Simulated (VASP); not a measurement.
# B16P15 (a cell with a defect) in VASP: notebook, part 2 of 2

VASP 6.6.1. The steps go on from the part before.

**4. Single point, PBE**

INCAR

```
ALGO = Normal
EDIFF = 1E-6
ENCUT = 420
GGA = PE
GGA_COMPAT = F
ISIF = 2
ISMEAR = -1
LASPH = T
LCHARG = F
LREAL = Auto
LWAVE = F
NBANDS = 82
NELECT = 122.0
NELM = 120
PREC = Accurate
SIGMA = 0.01
```

KPOINTS

```
k-points
0
Gamma
  1 1 1
```

POSCAR

```
B16P15
1.0
   -4.5480984000      4.5480984000     -4.5480984000
    4.5480984000      4.5480984000      4.5480984000
    4.5480984000     -4.5480984000     -4.5480984000
B P
16 15
Direct
    0.0018518729     -0.0019199233     -0.0052324066
    0.0059669993      0.2532902542      0.7737430439
   -0.0043761146      0.5346676316      0.5005430401
   -0.0009428116      0.7463679766      0.2440985006
    0.2507784352      0.0053791712      0.7486812510
    0.2646154270      0.2272058362      0.4800341391
    0.2507345707      0.5038482677      0.2650956277
    0.2559419119      0.7483326438     -0.0002111872
    0.5070830262      0.0014293886      0.4980691491
    0.5039328085      0.2475557697      0.2483798504
    0.4889721603      0.4899455342      0.0003913724
    0.4964718881      0.7564764870      0.7491107712
    0.7305723640     -0.0202575872      0.2294505106
    0.7542212587      0.2466345055     -0.0039575881
    0.7651748476      0.5045433933      0.7540541559
    0.7519847196      0.7479378634      0.4936824806
   -0.0012299646     -0.0026661692      0.7418933592
    0.3757824369      0.4631007983      0.7257618920
   -0.0041585512      0.4960876616      0.2481208410
    0.0021090133      0.7503621733     -0.0019922612
    0.2490846504     -0.0109193988      0.4951438606
    0.2491625951      0.2482886034      0.2431840525
    0.2521211942      0.5039113710      0.0165283363
    0.2512953546      0.7551485693      0.7516961374
    0.5046377185      0.0028399781      0.2517422446
    0.5058784568      0.2483049839      0.0000429850
    0.5082767119      0.7549129764      0.5043791489
    0.7581363015      0.0007412988      0.0038380876
    0.7511310661      0.2538170678      0.7451078895
    0.7433741979      0.4962663077      0.5018409452
    0.7512486977      0.7487693098      0.2435621226
```

Potentials or basis: VASP PAW PBE potentials, release 64 (B, P).

The run is started by

```console
cat potpaw_PBE.64/B/POTCAR potpaw_PBE.64/P/POTCAR > POTCAR
mpirun -np 1 vasp_gam > vasp.out
```

OUTCAR:

```text
EDIFF = 1E-6
   ENCUT = 420
   GGA = PE
   ISIF = 2
   ISMEAR = -1
   LASPH = T
   LREAL = Auto
   NELECT = 122.0
   NELM = 120
   PREC = Accurate

 ion  position               nearest neighbor table
   1  0.002  0.998  0.995-  28 1.95  22 1.96  20 1.96  17 1.98
   2  0.006  0.253  0.774-  17 1.93  23 1.94  29 1.95
   3  0.996  0.535  0.501-  19 1.91  30 1.91  24 1.93
   4  0.999  0.746  0.244-  21 1.95  31 1.96  20 1.96  19 1.97
   5  0.251  0.005  0.749-  17 1.95  21 1.95  26 1.97  24 1.98
   6  0.265  0.227  0.480-  18 1.83  21 1.89  22 1.90
   7  0.251  0.504  0.265-  19 1.95  22 1.96  23 1.96  27 1.97
   8  0.256  0.748  1.000-  24 1.96  23 1.96  25 1.98  20 2.00
   9  0.507  0.001  0.498-  25 1.94  29 1.95  27 1.96  21 1.99
  10  0.504  0.248  0.248-  25 1.94  30 1.95  26 1.96  22 2.00
  11  0.489  0.490  0.000-  23 1.95  18 1.95  26 1.95  31 2.01
  12  0.496  0.756  0.749-  24 1.93  27 1.96  28 2.00  18 2.10
  13  0.731  0.980  0.229-  25 1.91  28 1.91  31 1.92
  14  0.754  0.247  0.996-  19 1.95  28 1.97  26 1.97  29 1.99
  15  0.765  0.505  0.754-  20 1.91  30 1.91  29 1.92
  16  0.752  0.748  0.494-  17 1.95  27 1.97  31 1.97  30 1.98
  17  0.999  0.997  0.742-   2 1.93   5 1.95  16 1.95   1 1.98
  18  0.376  0.463  0.726-   6 1.83  11 1.95  12 2.10  23 2.74  24 2.76
  19  0.996  0.496  0.248-   3 1.91   7 1.95  14 1.95   4 1.97
  20  0.002  0.750  0.998-  15 1.91   4 1.96   1 1.96   8 2.00
  21  0.249  0.989  0.495-   6 1.89   5 1.95   4 1.95   9 1.99
  22  0.249  0.248  0.243-   6 1.90   7 1.96   1 1.96  10 2.00
  23  0.252  0.504  0.017-   2 1.94  11 1.95   7 1.96   8 1.96  18 2.74
  24  0.251  0.755  0.752-   3 1.93  12 1.93   8 1.96   5 1.98  18 2.76
  25  0.505  0.003  0.252-  13 1.91   9 1.94  10 1.94   8 1.98
  26  0.506  0.248  0.000-  11 1.95  10 1.96   5 1.97  14 1.97
  27  0.508  0.755  0.504-  12 1.96   9 1.96   7 1.97  16 1.97
  28  0.758  0.001  0.004-  13 1.91   1 1.95  14 1.97  12 2.00
  29  0.751  0.254  0.745-  15 1.92   2 1.95   9 1.95  14 1.99
  30  0.743  0.496  0.502-   3 1.91  15 1.91  10 1.95  16 1.98
  31  0.751  0.749  0.244-  13 1.92   4 1.96  16 1.97  11 2.01

  LATTYP: Found a body centered cubic cell.
 ALAT       =     9.0961968000

  Lattice vectors:

 A1 = (  -4.5480984000,   4.5480984000,  -4.5480984000)
 A2 = (   4.5480984000,   4.5480984000,   4.5480984000)
 A3 = (   4.5480984000,  -4.5480984000,  -4.5480984000)

Analysis of symmetry for initial positions (statically):
=====================================================================
 Subroutine PRICEL returns:
 Original cell was already a primitive cell.

 Routine SETGRP: Setting up the symmetry group for a
 body centered cubic supercell.

 Subroutine GETGRP returns: Found  1 space group operations
 (whereof  1 operations were pure point group operations)
 out of a pool of 48 trial point group operations.

The static configuration has the point symmetry C_1 .

Analysis of symmetry for dynamics (positions and initial velocities):
=====================================================================
 Subroutine PRICEL returns:
 Original cell was already a primitive cell.

 Routine SETGRP: Setting up the symmetry group for a
 body centered cubic supercell.

 Subroutine GETGRP returns: Found  1 space group operations
 (whereof  1 operations were pure point group operations)
 out of a pool of 48 trial point group operations.

The dynamic configuration has the point symmetry C_1 .

[... 102 lines left out ...]

  Shift w.r.t. Gamma in fractional coordinates (k-lattice)
     0.000000000  0.000000000  0.000000000

 Subroutine IBZKPT returns following result:
 ===========================================

 Found      1 irreducible k-points:

 Following reciprocal coordinates:
            Coordinates               Weight
  0.000000  0.000000  0.000000      1.000000
   k-points           NKPTS =      1   k-points in BZ     NKDIM =      1   number of bands    NBANDS=     82
   number of dos      NEDOS =    301   number of ions     NIONS =     31
   total plane-waves  NPLWV = 157464
   dimension x,y,z NGX =    54 NGY =   54 NGZ =   54
   dimension x,y,z NGXF=   108 NGYF=  108 NGZF=  108
   ions per type =              16  15
   NGX,Y,Z   is equivalent  to a cutoff of  11.40, 11.40, 11.40 a.u.
   NGXF,Y,Z  is equivalent  to a cutoff of  22.79, 22.79, 22.79 a.u.
 SYSTEM =  unknown system
   PREC   = accura    normal or accurate (medium, high low for compatibility)
   ISTART =      0    job   : 0-new  1-cont  2-samecut
   ICHARG =      2    charge: 1-file 2-atom 10-const
   ISPIN  =      1    spin polarized calculation?
   LNONCOLLINEAR =      F non collinear calculations
   LSORBIT =      F    spin-orbit coupling
   LASPH  =      T    aspherical Exc in radial PAW
   ENCUT  =  420.0 eV  30.87 Ry    5.56 a.u.  13.16 13.16 13.16*2*pi/ulx,y,z
   NELM   =    120;   NELMIN=  2; NELMDL= -5     # of ELM steps
   EDIFF  = 0.1E-05   stopping-criterion for ELM
   LREAL  =      T    real-space projection
   EDIFFG = 0.1E-04   stopping-criterion for IOM
   NSW    =      0    number of steps for IOM
[... 5 lines left out ...]
   TEBEG  =    0.0;   TEEND  =   0.0 temperature during run
   PSTRESS=    0.0 pullay stress
   NELECT =     122.0000    total number of electrons
   NUPDOWN=      -1.0000    fix difference up-down
   EMIN   =  10.00;   EMAX   =-10.00  energy-range for DOS
   EFERMI =   0.00;   METHOD = LEGACY
   ISMEAR =    -1;   SIGMA  =   0.01  broadening in eV -4-tet -1-fermi 0-gaus
   EFERMI_NEDOS =   21; number of points for ismear=-14 and -15
   IALGO  =     38    algorithm
   IMIX   =      4    mixing-type and parameters
     AMIX     =   0.40;   BMIX     =  1.00
     AMIX_MAG =   1.60;   BMIX_MAG =  1.00
  volume/ion in A,a.u.               =      12.14        81.92
  Fermi-wavevector in a.u.,A,eV,Ry     =   1.124635  2.125252 17.208701  1.264804
  Thomas-Fermi vector in A             =   2.261308
   LORBIT       =      0    0 simple, 1 ext, 2 COOP (PROOUT), +10 PAW based schemes
   GGA     = PE    functional components
   LHFCALC =     F    Hartree Fock is set to
   AEXX    =    0.0000 exact exchange contribution
   IVDW    =     0    specifies the selected vdW correction
   LEPSILON=     F    determine dielectric tensor
   LRPA    =     F    only Hartree local field effects (RPA)
 non-spin polarized calculation
  energy-cutoff  :      420.00
  volume of cell :      376.31
 maximum number of plane-waves:      3698
 NGX is ok and might be reduce to    54
   NGX = 27   NGY = 27   NGZ = 27

 number of electron     122.0000001 magnetization

 Free energy of the ion-electron system (eV)
  ---------------------------------------------------
  ext. energy  EPLUGINS =         0.00000000
  ---------------------------------------------------
  free energy    TOTEN  =      -198.75682700 eV

  energy without entropy =     -198.75682700  energy(sigma->0) =     -198.75682700

 E-fermi :   6.8012     XC(G=0): -10.6301

 val. band max:        6.5160961060   @ k =   0.0000   0.0000   0.0000
 cond. band min:       7.7019048068   @ k =   0.0000   0.0000   0.0000
 fundamental gap:      1.1858087008
 Fermi energy:         6.8012471609

 k-point     1 :       0.0000    0.0000    0.0000
  band No.  band energies     occupation
      1      -8.5012      2.00000
      2      -6.1779      2.00000
      3      -6.0172      2.00000
      4      -5.9069      2.00000
      5      -5.8921      2.00000
      6      -5.8430      2.00000
[... 65 lines left out ...]
     72      10.1666      0.00000
     73      10.4145      0.00000
 [bands above 73 left out]

------------------------ aborting loop because EDIFF is reached ----------------------------------------

  FORCE on cell =-STRESS in cart. coord.  units (eV):
  Direction    XX          YY          ZZ          XY          YZ          ZX
  --------------------------------------------------------------------------------------
  -------------------------------------------------------------------------------------
  Total       -5.4093370     -9.1571568     -7.5646627     -1.5881952      3.0764456      1.8854012
  in kB      -23.0305903    -38.9871676    -32.2070242     -6.7618405     13.0981596      8.0272136
  external PRESSURE =     -31.4082607 kB  Pullay stress =       0.0000000 kB

 VOLUME and BASIS-vectors are now :
 -----------------------------------------------------------------------------
  energy-cutoff  :      420.00
  volume of cell :      376.31
      direct lattice vectors                 reciprocal lattice vectors
    -4.548098400  4.548098400 -4.548098400     0.000000000  0.109936056 -0.109936056
     4.548098400  4.548098400  4.548098400     0.109936056  0.109936056  0.000000000
     4.548098400 -4.548098400 -4.548098400     0.109936056  0.000000000 -0.109936056

 POSITION                                       TOTAL-FORCE (eV/Angst)
 -----------------------------------------------------------------------------------
      9.05524      0.02349      0.00664         0.055947     -0.012184      0.051948
      4.64391     -2.33993     -2.39421         0.456411     -0.538332      0.125845
      0.18004      4.68340     -4.37299         0.060665     -0.048719     -0.029244
     -0.03907      6.82818     -2.25944         0.016862     -0.074552     -0.022333
      2.28898     -2.24005     -4.52118        -0.019479     -0.138090      0.018299
      2.01310      0.05361     -2.35339         0.201160      0.141622     -0.174393
[... 23 lines left out ...]
      1.15855      3.35559     -3.40629         0.000322     -0.010937      0.048132
      1.09647      5.71448     -1.11902        -0.058234     -0.084303     -0.084248
 -----------------------------------------------------------------------------------
    total drift:                               -0.003145      0.002986      0.000264

  FREE ENERGIE OF THE ION-ELECTRON SYSTEM (eV)
  ---------------------------------------------------
  free  energy   TOTEN  =      -198.7568269984 eV

  energy  without entropy=     -198.7568269984  energy(sigma->0) =     -198.75682700
```

Run time: 1.8 min. Hardware: 1 thread of Intel Xeon 8259CL, shared host; peak memory 0.36 GiB.

Results:

```yaml
Free_energy: -198.7568 eV
Largest_force: 3.062 eV/Å
```

Forces on the atoms (eV/Å):
```
B    0.056 -0.012  0.052
B    0.456 -0.538  0.126
B    0.061 -0.049 -0.029
B    0.017 -0.075 -0.022
B   -0.019 -0.138  0.018
B    0.201  0.142 -0.174
B   -0.154 -0.039  0.121
B   -0.019  0.011 -0.005
B    0.034 -0.084  0.029
B    0.074 -0.106  0.004
B    0.125  0.034 -0.088
B   -0.452 -0.787 -0.182
B   -0.159 -0.056  0.069
B    0.053 -0.109 -0.013
B    0.095 -0.182  0.203
B    0.073 -0.036  0.028
P    0.031  0.051  0.097
P   -0.392  2.766 -1.254
P   -0.058 -0.041 -0.038
P   -0.036 -0.064  0.070
P    0.101 -0.068  0.143
P    0.069 -0.164  0.043
P   -0.298  0.052  0.163
P    0.216  0.091  0.234
P    0.029 -0.027 -0.014
P    0.063 -0.119  0.043
P   -0.021 -0.109  0.115
P   -0.141 -0.068  0.181
P    0.053 -0.182  0.117
P    0.000 -0.011  0.048
P   -0.058 -0.084 -0.084
```

Caveat: the k points lie up to 0.98 Å⁻¹ apart; the cell carries a net charge on a neutralising background, which shifts energy and pressure; the cell is charged against a uniform background, so pressure and absolute levels hang on convention.
